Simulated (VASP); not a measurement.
# F (Im-3m) in VASP: relaxation of cell and atoms with LDA

Aim: the relaxation of cell and atoms of F with LDA.

All numbers are computed with VASP 6.6.1; they aren't measurements. Logs are shortened: lines on timing, memory, paths and dates and some standing lists are left out, and cuts for length are marked.

**1. The cell of the first run**

The structure is cubic, space group Im-3m (No. 229). Conventional cell: a = 2.372 Å, b = 2.372 Å, c = 2.372 Å, α = 90.00°, β = 90.00°, γ = 90.00°. F (site symmetry m-3m) has 14 F at 2.05 to 2.37 Å within 2.7 Å.

**2. Relaxation of cell and atoms, LDA, target pressure 43 GPa, at which the enthalpy is minimised**

Contents of INCAR:

```
SYSTEM = F
PREC = Accurate
ENCUT = 600
EDIFF = 1E-7
ISMEAR = -1
SIGMA = 0.05
LREAL = .False.
LASPH = .True.
NELM = 120
ALGO = Normal
ISIF = 3
LWAVE = .False.
LCHARG = .False.
GGA = CA
IBRION = 2
NSW = 32
EDIFFG = -0.005
PSTRESS = 430.0
GGA_COMPAT = .False.
NELMIN = 4
```

Contents of KPOINTS:

```
Automatic mesh
0
Gamma
  20 20 20
  0 0 0
```

Contents of POSCAR:

```
F
1.0
   -1.1861181038      1.1861181038      1.1861181038
    1.1861181038     -1.1861181038      1.1861181038
    1.1861181038      1.1861181038     -1.1861181038
F
1
Direct
    0.0000000000      0.0000000000      0.0000000000
```

Potentials or basis: VASP PAW LDA potentials, release 64 (F).

The run is started by

```
$ cat potpaw_LDA.64/F/POTCAR > POTCAR
$ mpirun -np 1 vasp_std > vasp.out
```

OUTCAR:

```text
SYSTEM = F
   PREC = Accurate
   ENCUT = 600
   EDIFF = 1E-7
   ISMEAR = -1
   LREAL = .False.
   LASPH = .True.
   NELM = 120
   ISIF = 3
   GGA = CA
   IBRION = 2
   NSW = 32
   EDIFFG = -0.005
   PSTRESS = 430.0
   NELMIN = 4

 ion  position               nearest neighbor table
   1  0.000  0.000  0.000-

  LATTYP: Found a body centered cubic cell.
 ALAT       =     2.3722362076

  Lattice vectors:

 A1 = (  -1.1861181038,   1.1861181038,   1.1861181038)
 A2 = (   1.1861181038,  -1.1861181038,   1.1861181038)
 A3 = (   1.1861181038,   1.1861181038,  -1.1861181038)

Analysis of symmetry for initial positions (statically):
=====================================================================
 Subroutine PRICEL returns:
 Original cell was already a primitive cell.

 Routine SETGRP: Setting up the symmetry group for a
 body centered cubic supercell.

 Subroutine GETGRP returns: Found 48 space group operations
 (whereof 48 operations were pure point group operations)
 out of a pool of 48 trial point group operations.

The static configuration has the point symmetry O_h .

Analysis of symmetry for dynamics (positions and initial velocities):
=====================================================================
 Subroutine PRICEL returns:
 Original cell was already a primitive cell.

 Routine SETGRP: Setting up the symmetry group for a
 body centered cubic supercell.

 Subroutine GETGRP returns: Found 48 space group operations
 (whereof 48 operations were pure point group operations)
 out of a pool of 48 trial point group operations.

The dynamic configuration has the point symmetry O_h .

 Subroutine INISYM returns: Found 48 space group operations
 (whereof 48 operations are pure point group operations),
 and found     1 'primitive' translations

----------------------------------------------------------------------------------------

                                     Primitive cell

  volume of cell :       6.6749

  direct lattice vectors                    reciprocal lattice vectors
    -1.186118104  1.186118104  1.186118104     0.000000000  0.421543182  0.421543182
     1.186118104 -1.186118104  1.186118104     0.421543182  0.000000000  0.421543182
     1.186118104  1.186118104 -1.186118104     0.421543182  0.421543182  0.000000000

  length of vectors
     2.054416820  2.054416820  2.054416820     0.596152085  0.596152085  0.596152085

  position of ions in fractional coordinates (direct lattice)
     0.000000000  0.000000000  0.000000000

  ion indices of the primitive-cell ions
   primitive index   ion index
                 1           1

----------------------------------------------------------------------------------------

 KPOINTS: Automatic mesh

Automatic generation of k-mesh.
 Grid dimensions read from file:
 generate k-points for:   20   20   20

 Generating k-lattice:

  Cartesian coordinates                     Fractional coordinates (reciprocal lattice)
     0.000000000  0.021077159  0.021077159     0.050000000  0.000000000  0.000000000
     0.021077159  0.000000000  0.021077159     0.000000000  0.050000000  0.000000000
     0.021077159  0.021077159  0.000000000     0.000000000  0.000000000  0.050000000

  Length of vectors
     0.029807604  0.029807604  0.029807604

  Shift w.r.t. Gamma in fractional coordinates (k-lattice)
     0.000000000  0.000000000  0.000000000

 Subroutine IBZKPT returns following result:
 ===========================================

 Found    256 irreducible k-points:

 Following reciprocal coordinates:
            Coordinates               Weight
  0.000000  0.000000  0.000000      1.000000
  0.050000  0.000000  0.000000     12.000000
  0.100000  0.000000  0.000000     12.000000
  0.150000  0.000000  0.000000     12.000000
  0.200000  0.000000  0.000000     12.000000
  0.250000  0.000000  0.000000     12.000000
[... 16 lines left out ...]
  0.200000  0.100000 -0.000000     48.000000
  0.250000  0.100000 -0.000000     48.000000
 [... further k-points ...]
   k-points           NKPTS =    256   k-points in BZ     NKDIM =    256   number of bands    NBANDS=      7
   number of dos      NEDOS =    301   number of ions     NIONS =      1
   total plane-waves  NPLWV =   4096
   dimension x,y,z NGX =    16 NGY =   16 NGZ =   16
   dimension x,y,z NGXF=    32 NGYF=   32 NGZF=   32
   ions per type =               1
   NGX,Y,Z   is equivalent  to a cutoff of  12.95, 12.95, 12.95 a.u.
   NGXF,Y,Z  is equivalent  to a cutoff of  25.89, 25.89, 25.89 a.u.
 SYSTEM =  F
   PREC   = accura    normal or accurate (medium, high low for compatibility)
   ISTART =      0    job   : 0-new  1-cont  2-samecut
   ICHARG =      2    charge: 1-file 2-atom 10-const
   ISPIN  =      1    spin polarized calculation?
   LNONCOLLINEAR =      F non collinear calculations
   LSORBIT =      F    spin-orbit coupling
   LASPH  =      T    aspherical Exc in radial PAW
   ENCUT  =  600.0 eV  44.10 Ry    6.64 a.u.   4.10  4.10  4.10*2*pi/ulx,y,z
   NELM   =    120;   NELMIN=  4; NELMDL= -5     # of ELM steps
   EDIFF  = 0.1E-06   stopping-criterion for ELM
   LREAL  =      F    real-space projection
   EDIFFG = -.5E-02   stopping-criterion for IOM
   NSW    =     32    number of steps for IOM
   IBRION =      2    ionic relax: 0-MD 1-quasi-New 2-CG
   NFREE  =      1    steps in history (QN), initial steepest desc. (CG)
   ISIF   =      3    stress and relaxation
   ISYM   =      2    0-nonsym 1-usesym 2-fastsym
   POTIM  = 0.5000    time-step for ionic-motion
   TEBEG  =    0.0;   TEEND  =   0.0 temperature during run
   PSTRESS=  430.0 pullay stress
   NELECT =       7.0000    total number of electrons
   NUPDOWN=      -1.0000    fix difference up-down
   EMIN   =  10.00;   EMAX   =-10.00  energy-range for DOS
   EFERMI =   0.00;   METHOD = LEGACY
   ISMEAR =    -1;   SIGMA  =   0.05  broadening in eV -4-tet -1-fermi 0-gaus
   EFERMI_NEDOS =   21; number of points for ismear=-14 and -15
   IALGO  =     38    algorithm
   IMIX   =      4    mixing-type and parameters
     AMIX     =   0.40;   BMIX     =  1.00
     AMIX_MAG =   1.60;   BMIX_MAG =  1.00
  volume/ion in A,a.u.               =       6.67        45.04
  Fermi-wavevector in a.u.,A,eV,Ry     =   1.663258  3.143102 37.639520  2.766427
  Thomas-Fermi vector in A             =   2.750006
   LORBIT       =      0    0 simple, 1 ext, 2 COOP (PROOUT), +10 PAW based schemes
   GGA     = CA    functional components
   LHFCALC =     F    Hartree Fock is set to
   AEXX    =    0.0000 exact exchange contribution
   IVDW    =     0    specifies the selected vdW correction
   LEPSILON=     F    determine dielectric tensor
   LRPA    =     F    only Hartree local field effects (RPA)
 conjugate gradient relaxation of ions
 non-spin polarized calculation
  energy-cutoff  :      600.00
  volume of cell :        6.67
 maximum number of plane-waves:       236
   NGX =  9   NGY =  9   NGZ =  9

--------------------------------------- Ionic step        1  -------------------------------------------

 number of electron       6.9999990 magnetization

 Free energy of the ion-electron system (eV)
  ---------------------------------------------------
  ext. energy  EPLUGINS =         0.00000000
  ---------------------------------------------------
  free energy    TOTEN  =        -1.15641847 eV

  energy without entropy =       -1.14200256  energy(sigma->0) =       -1.14921051

------------------------ aborting loop because EDIFF is reached ----------------------------------------

  FORCE on cell =-STRESS in cart. coord.  units (eV):
  Direction    XX          YY          ZZ          XY          YZ          ZX
  --------------------------------------------------------------------------------------
  -------------------------------------------------------------------------------------
  Total        1.7683923      1.7683923      1.7683923     -0.0000000     -0.0000000      0.0000000
  in kB      424.4684415    424.4684415    424.4684415     -0.0000000     -0.0000000      0.0000000
  external PRESSURE =      -5.5315585 kB  Pullay stress =     430.0000000 kB
[... 59 lines left out ...]
  enthalpy is  TOTEN    =         0.6350076529 eV   P V=        1.7854692129

--------------------------------------- Ionic step        3  -------------------------------------------

 number of electron       6.9999989 magnetization

 Free energy of the ion-electron system (eV)
  ---------------------------------------------------
  ext. energy  EPLUGINS =         0.00000000
  ---------------------------------------------------
  free energy    TOTEN  =        -1.15292038 eV

  energy without entropy =       -1.13854088  energy(sigma->0) =       -1.14573063

 E-fermi :   1.0725     XC(G=0): -13.5464

 val. band max:        1.0655273854   @ k =   0.3500   0.2000   0.0000
 cond. band min:       1.0766645029   @ k =  -0.2500   0.3000   0.1000
 fundamental gap:      0.0111371176
 Fermi energy:         1.0724905342

 k-point     1 :       0.0000    0.0000    0.0000
  band No.  band energies     occupation
      1     -24.0554      2.00000
      2       1.9448      0.00000
      3       1.9449      0.00000
      4       1.9449      0.00000
      5      19.4029      0.00000
      6      42.7949      0.00000
      7      42.7949      0.00000
[... 221 lines left out ...]
 k-point    24 :       0.2500    0.1000   -0.0000
  band No.  band energies     occupation
      1     -21.4398      2.00000
      2      -3.3857      2.00000
      3       0.3934      2.00000
      4       1.5006      0.00038
      5      23.4103      0.00000
      6      29.8384      0.00000
      7      33.4686      0.00000

 [... further k-points ...]

------------------------ aborting loop because EDIFF is reached ----------------------------------------

  FORCE on cell =-STRESS in cart. coord.  units (eV):
  Direction    XX          YY          ZZ          XY          YZ          ZX
  --------------------------------------------------------------------------------------
  -------------------------------------------------------------------------------------
  Total        1.7881753      1.7881753      1.7881753      0.0000000      0.0000000     -0.0000000
  in kB      430.0623103    430.0623103    430.0623103      0.0000000      0.0000000     -0.0000000
  external PRESSURE =       0.0623103 kB  Pullay stress =     430.0000000 kB
[... 16 lines left out ...]
  FREE ENERGIE OF THE ION-ELECTRON SYSTEM (eV)
  ---------------------------------------------------
  free  energy   TOTEN  =        -1.1529203849 eV

  energy  without entropy=       -1.1385408847  energy(sigma->0) =       -1.14573063

  enthalpy is  TOTEN    =         0.6349958619 eV   P V=        1.7879162468

 reached required accuracy - stopping structural energy minimisation
```

Wall time 10 s (1 thread of Intel Xeon 8481C, shared host); peak memory 0.11 GiB.

What came out:

- Free energy: -1.1529 eV
- Relaxed volume: 6.66 Å³/atom
- Relaxed cell: a = 2.053 Å, b = 2.053 Å, c = 2.053 Å, α = 109.47°, β = 109.47°, γ = 109.47°
- Space group after relaxing (to 0.1 Å): Im-3m (No. 229)
- Energy change on relaxing (the run minimises the enthalpy): +3.5 meV/atom
- Ionic steps: 3
- Pressure after relaxing: 43.0 GPa
- Band gap on the k mesh: zero (an odd number of electrons rules out a gap without spin polarisation)

The path:
| step | energy change (eV) | largest force (eV/Å) | pressure (GPa) | volume (Å³) |
| --- | --- | --- | --- | --- |
| 1 | 0.0000 | 0.0000 | 42.45 | 6.67 |
| 2 | 0.0060 | 0.0000 | 43.41 | 6.65 |
| 3 | 0.0035 | 0.0000 | 43.01 | 6.66 |

Final structure:
```cif
data_structure
_symmetry_space_group_name_H-M 'P 1'
_symmetry_Int_Tables_number 1
_cell_length_a 2.0531
_cell_length_b 2.0531
_cell_length_c 2.0531
_cell_angle_alpha 109.471
_cell_angle_beta 109.471
_cell_angle_gamma 109.471
_cell_volume 6.66
loop_
_atom_site_label
_atom_site_type_symbol
_atom_site_fract_x
_atom_site_fract_y
_atom_site_fract_z
_atom_site_occupancy
F1 F 0.00000 0.00000 0.00000 1
```

Caveat: the cell is relaxed towards a set pressure, so the run minimises the enthalpy, not the energy; the nearest neighbours stand farther apart than a usual bond; an odd number of electrons without spin polarisation forces a metal; a magnetic or distorted state may lie lower.
